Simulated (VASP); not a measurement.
Mn2ZnAs2:

```
CELL_PARAMETERS angstrom
4.33150 0.00000 0.00000
-2.16575 3.75119 0.00000
0.00000 0.00000 6.94478
ATOMIC_POSITIONS crystal
Mn 0.33333 0.66667 0.36944
Mn 0.66667 0.33333 0.63056
Zn 0.00000 0.00000 0.00000
As 0.33333 0.66667 0.76793
As 0.66667 0.33333 0.23207
```

Base run:

- Program: VASP 6.6.1
- Functional: PBE
- Potentials or basis: VASP PAW PBE potentials, release 64 (Mn_pv, Zn, As)
- Cutoff: 520 eV
- k mesh: 12 × 12 × 6
- Occupations: gaussian, width 0.1 eV
- Spin: no spin polarisation

Its results: band gap on the k mesh zero (bands 24 and 25 overlap by 0.19 eV); pressure -18.9 GPa; largest force 2.050 eV/Å.

**Question.** The run is repeated on the same cell with these changes: spin from no spin polarisation to collinear spin, antiferromagnetic start; further incar settings from ALGO = Fast; EDIFF = 1e-07; NBANDS = 32 to ALGO = Normal; EDIFF = 1e-06; NBANDS = 36. What comes out?

**Answer.** Band gap on the k mesh zero (filled and empty bands overlap); pressure -8.7 GPa; net moment 0.00 μB per cell; site moments Mn +4.02, -4.02; Zn +0.00; As +0.01, -0.01 μB; largest force 0.662 eV/Å.

Caveats: the cell stands under tension; forces of over 1 eV/Å act on the atoms, so gaps and moduli don't describe the material at rest (at least some runs); the antiferromagnetic order is the one typed at the start, and another may lie lower (at least some runs).

Of two timed runs behind this (PBE single point; inputs of 5 atoms), the shorter took 4.3 min of wall time and the longer 6 min, on 1 to 2 MPI ranks of Intel Xeon 8481C or Intel Xeon Platinum 8559C (Emerald Rapids). Launch command of the longer: `mpirun -np 1 vasp_std > vasp.out`. The hosts were shared with other jobs, which can slow a run.
